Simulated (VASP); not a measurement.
# ZrSe2 in VASP: single point with PBE

Aim: the single point of ZrSe2 with PBE.

All numbers are computed with VASP 6.6.1; they aren't measurements. Logs are shortened: lines on timing, memory, paths and dates and some standing lists are left out, and cuts for length are marked.

## (1) The cell of the first run

The cell holds a slab with vacuum, 3 atoms: a = 3.701 Å, b = 3.701 Å, c = 24.260 Å, α = 90.00°, β = 90.00°, γ = 120.00°.

## (2) Single point, PBE, non-collinear spin, zero start, spin-orbit coupling

Contents of INCAR:

```
PREC = Accurate
ENCUT = 400
EDIFF = 1E-6
ISMEAR = 0
SIGMA = 0.04
LREAL = False
LASPH = True
NELM = 200
ALGO = Normal
ISIF = 2
LWAVE = False
LCHARG = False
MAGMOM = 0 0 0 0 0 0 0 0 0
LORBIT = 11
LSORBIT = True
GGA_COMPAT = False
LORBMOM = True
LMAXMIX = 4
LDIPOL = True
IDIPOL = 3
DIPOL = 0.5 0.5 0.622
GGA = PE
NBANDS = 37
NELMDL = -8
```

Contents of KPOINTS:

```
regular mesh
0
Gamma
  12 12 1
```

Contents of POSCAR:

```
ZrSe2
1.0
    3.7014911118      0.0000000000      0.0000000000
   -1.8507455559      3.2055853347      0.0000000000
    0.0000000000      0.0000000000     24.2600000000
Se Zr
2 1
Direct
    0.0000000000      0.0000000000      0.5557009917
    0.3333333333      0.6666666667      0.6888719290
    0.6666666667      0.3333333333      0.6221939975
```

Potentials or basis: VASP PAW PBE potentials, release 64 (Se, Zr_sv).

Launch:

```bash
> cat potpaw_PBE.64/Se/POTCAR potpaw_PBE.64/Zr_sv/POTCAR > POTCAR
> mpirun -np 1 vasp_ncl > vasp.out
```

OUTCAR:

```text
PREC = Accurate
   ENCUT = 400
   EDIFF = 1E-6
   ISMEAR = 0
   LREAL = False
   LASPH = True
   NELM = 200
   ISIF = 2
   LORBIT = 11
   LSORBIT = True
   GGA = PE
   NELMDL = -8

 ion  position               nearest neighbor table
   1  0.000  0.000  0.556-   3 2.68   3 2.68   3 2.68
   2  0.333  0.667  0.689-   3 2.68   3 2.68   3 2.68
   3  0.667  0.333  0.622-   1 2.68   1 2.68   1 2.68   2 2.68   2 2.68   2 2.68

  LATTYP: Found a hexagonal cell.
 ALAT       =     3.7014911118
 C/A-ratio  =     6.5541154273

  Lattice vectors:

 A1 = (   3.7014911118,   0.0000000000,   0.0000000000)
 A2 = (  -1.8507455559,   3.2055853347,   0.0000000000)
 A3 = (   0.0000000000,   0.0000000000,  24.2600000000)

Analysis of symmetry for initial positions (statically):
=====================================================================
 Subroutine PRICEL returns:
 Original cell was already a primitive cell.

 Routine SETGRP: Setting up the symmetry group for a
 hexagonal supercell.

 Subroutine GETGRP returns: Found  6 space group operations
 (whereof  6 operations were pure point group operations)
 out of a pool of 24 trial point group operations.

The static configuration has the point symmetry C_3v.

Analysis of symmetry for dynamics (positions and initial velocities):
=====================================================================
 Subroutine PRICEL returns:
 Original cell was already a primitive cell.

 Routine SETGRP: Setting up the symmetry group for a
 hexagonal supercell.

 Subroutine GETGRP returns: Found  6 space group operations
 (whereof  6 operations were pure point group operations)
 out of a pool of 24 trial point group operations.

The dynamic configuration has the point symmetry C_3v.

Analysis of structural, dynamic, and magnetic symmetry:
=====================================================================
 Subroutine PRICEL returns:
 Original cell was already a primitive cell.

 Routine SETGRP: Setting up the symmetry group for a
 hexagonal supercell.

 Subroutine GETGRP returns: Found  6 space group operations
 (whereof  6 operations were pure point group operations)
 out of a pool of 24 trial point group operations.

The overall configuration has the point symmetry C_3v.

 Subroutine INISYM returns: Found  6 space group operations
 (whereof  6 operations are pure point group operations),
 and found     1 'primitive' translations

----------------------------------------------------------------------------------------

                                     Primitive cell

  volume of cell :     287.8557

  direct lattice vectors                    reciprocal lattice vectors
     3.701491112  0.000000000  0.000000000     0.270161394  0.155977754  0.000000000
    -1.850745556  3.205585335  0.000000000     0.000000000  0.311955508  0.000000000
     0.000000000  0.000000000 24.260000000     0.000000000  0.000000000  0.041220115

  length of vectors
     3.701491112  3.701491112 24.260000000     0.311955508  0.311955508  0.041220115

  position of ions in fractional coordinates (direct lattice)
     0.000000000  0.000000000  0.555700992
     0.333333333  0.666666667  0.688871929
     0.666666667  0.333333333  0.622193997

  ion indices of the primitive-cell ions
   primitive index   ion index
                 1           1
                 2           2
                 3           3

----------------------------------------------------------------------------------------

 KPOINTS: regular mesh

Automatic generation of k-mesh.
 Grid dimensions read from file:
 generate k-points for:   12   12    1

 Generating k-lattice:

  Cartesian coordinates                     Fractional coordinates (reciprocal lattice)
     0.022513450  0.012998146  0.000000000     0.083333333  0.000000000  0.000000000
     0.000000000  0.025996292  0.000000000     0.000000000  0.083333333  0.000000000
     0.000000000  0.000000000  0.041220115     0.000000000  0.000000000  1.000000000

  Length of vectors
[... 106 lines left out ...]
  ext. energy  EPLUGINS =         0.00000000
  ---------------------------------------------------
  free energy    TOTEN  =       -19.65979850 eV

  energy without entropy =      -19.65939935  energy(sigma->0) =      -19.65959892

 E-fermi :  -2.6049     XC(G=0):  -2.9207

 val. band max:       -2.6134338930   @ k =   0.0000   0.0000   0.0000
 cond. band min:      -2.5724319172   @ k =   0.5000   0.0000   0.0000
 fundamental gap:      0.0410019758
 Fermi energy:        -2.6048859413

 k-point     1 :       0.0000    0.0000    0.0000
  band No.  band energies     occupation
      1     -52.2147      1.00000
      2     -52.2147      1.00000
      3     -31.3535      1.00000
      4     -31.3535      1.00000
      5     -29.6750      1.00000
      6     -29.6750      1.00000
[... 925 lines left out ...]
     35       3.8222      0.00000
     36       3.8231      0.00000

 [... further k-points ...]

 [bands above 36 left out]

------------------------ aborting loop because EDIFF is reached ----------------------------------------

 vacuum level on the upper side and lower side of the slab       (xc-potential included)         0.005        -0.006

  FORCE on cell =-STRESS in cart. coord.  units (eV):
  Direction    XX          YY          ZZ          XY          YZ          ZX
  --------------------------------------------------------------------------------------
  -------------------------------------------------------------------------------------
  Total        1.8073766      1.8073766      0.4032124      0.0000000      0.0000000      0.0000000
  in kB       10.0596852     10.0596852      2.2442418      0.0000000      0.0000000      0.0000000
  external PRESSURE =       7.4545374 kB  Pullay stress =       0.0000000 kB

 VOLUME and BASIS-vectors are now :
 -----------------------------------------------------------------------------
  energy-cutoff  :      400.00
  volume of cell :      287.86
      direct lattice vectors                 reciprocal lattice vectors
     3.701491112  0.000000000  0.000000000     0.270161394  0.155977754  0.000000000
    -1.850745556  3.205585335  0.000000000     0.000000000  0.311955508  0.000000000
     0.000000000  0.000000000 24.260000000     0.000000000  0.000000000  0.041220115

 POSITION                                       TOTAL-FORCE (eV/Angst)
 -----------------------------------------------------------------------------------
      0.00000      0.00000     13.48131        -0.000000      0.000000     -0.155991
     -0.00000      2.13706     16.71203        -0.000000      0.000000      0.122751
      1.85075      1.06853     15.09443         0.000000     -0.000000      0.033241
 -----------------------------------------------------------------------------------
    total drift:                               -0.000000      0.000000     -0.000123

  FREE ENERGIE OF THE ION-ELECTRON SYSTEM (eV)
  ---------------------------------------------------
  free  energy   TOTEN  =       -19.6597984959 eV

  energy  without entropy=      -19.6593993460  energy(sigma->0) =      -19.65959892

 vacuum level on the upper side and lower side of the slab         2.518         2.507

 orbital moment (x)

 # of ion     p       d       tot
 ----------------------------------------
  1         0.000  -0.000  -0.000
  2         0.000   0.000   0.000
  3         0.000   0.000   0.000
 ----------------------------------------
            0.000   0.000   0.000

 orbital moment (y)

 # of ion     p       d       tot
 ----------------------------------------
  1        -0.000   0.000  -0.000
  2         0.000  -0.000   0.000
  3        -0.000   0.000  -0.000
 ----------------------------------------
            0.000  -0.000   0.000

 orbital moment (z)

 # of ion     p       d       tot
 ----------------------------------------
  1         0.000   0.000   0.000
  2         0.000   0.000   0.000
  3         0.000   0.000   0.000
 ----------------------------------------
            0.000   0.000   0.000

 Spin-Orbit-Coupling matrix elements

 Ion:    1  E_soc:     -0.0399728
 l=   1
     0.0000000    -0.0066382    -0.0067305
    -0.0066382     0.0000000    -0.0066382
    -0.0067305    -0.0066382     0.0000000
 l=   2
     0.0000000     0.0000007     0.0000000     0.0000007     0.0000018
     0.0000007     0.0000000     0.0000053     0.0000051     0.0000007
     0.0000000     0.0000053     0.0000000     0.0000053     0.0000000
     0.0000007     0.0000051     0.0000053     0.0000000     0.0000007
     0.0000018     0.0000007     0.0000000     0.0000007     0.0000000
 l=   3
     0.0000000     0.0000000     0.0000000     0.0000000     0.0000000     0.0000000     0.0000000
     0.0000000     0.0000000     0.0000000     0.0000000     0.0000000     0.0000000     0.0000000
     0.0000000     0.0000000     0.0000000     0.0000000     0.0000000     0.0000000     0.0000000
     0.0000000     0.0000000     0.0000000     0.0000000     0.0000000     0.0000000     0.0000000
[... 29 lines left out ...]
 l=   2
     0.0000000    -0.0002685     0.0000000    -0.0002685    -0.0006604
    -0.0002685     0.0000000    -0.0005104    -0.0003992    -0.0002685
     0.0000000    -0.0005104     0.0000000    -0.0005104     0.0000000
    -0.0002685    -0.0003992    -0.0005104     0.0000000    -0.0002685
    -0.0006604    -0.0002685     0.0000000    -0.0002685     0.0000000
 l=   3
     0.0000000     0.0000000     0.0000000     0.0000000     0.0000000     0.0000000     0.0000000
     0.0000000     0.0000000     0.0000000     0.0000000     0.0000000     0.0000000     0.0000000
     0.0000000     0.0000000     0.0000000     0.0000000     0.0000000     0.0000000     0.0000000
     0.0000000     0.0000000     0.0000000     0.0000000     0.0000000     0.0000000     0.0000000
     0.0000000     0.0000000     0.0000000     0.0000000     0.0000000     0.0000000     0.0000000
     0.0000000     0.0000000     0.0000000     0.0000000     0.0000000     0.0000000     0.0000000
     0.0000000     0.0000000     0.0000000     0.0000000     0.0000000     0.0000000     0.0000000

 total charge

# of ion       s       p       d       tot
------------------------------------------
    1        1.464   2.405   0.029   3.898
    2        1.464   2.403   0.029   3.896
    3        2.172   6.014   1.485   9.671
--------------------------------------------------
tot          5.100  10.823   1.543  17.465

 magnetization (x)

# of ion       s       p       d       tot
------------------------------------------
    1        0.000   0.000   0.000   0.000
    2        0.000   0.000   0.000   0.000
    3        0.000   0.000   0.000   0.000
--------------------------------------------------
tot          0.000   0.000   0.000   0.000

 magnetization (y)

# of ion       s       p       d       tot
------------------------------------------
    1       -0.000   0.000   0.000  -0.000
    2       -0.000   0.000   0.000  -0.000
    3        0.000   0.000   0.000   0.000
--------------------------------------------------
tot         -0.000   0.000   0.000  -0.000

 magnetization (z)

# of ion       s       p       d       tot
------------------------------------------
    1        0.000  -0.000   0.000  -0.000
    2       -0.000   0.000   0.000   0.000
    3        0.000   0.000  -0.000  -0.000
--------------------------------------------------
tot         -0.000   0.000   0.000  -0.000
```

Wall time 11 min (1 thread of Intel Xeon Platinum 8259CL at 2.50GHz (Skylake/Cascade Lake), shared host); peak memory 0.88 GiB.

Results:

```yaml
Free_energy: -19.6598 eV
Largest_force: 0.156 eV/Å
Net_moment: 0.00 μB per cell
Valence_electrons_inside_the_program's_atomic_spheres: Se 3.90; Zr 9.67
```

Forces on the atoms (eV/Å):
```
Se   0.000  0.000 -0.156
Se   0.000  0.000  0.123
Zr   0.000  0.000  0.033
```

Moments on the atoms (μB; x, y, z):
```
Se  0.00 0.00 0.00
Se  0.00 0.00 0.00
Zr  0.00 0.00 0.00
```
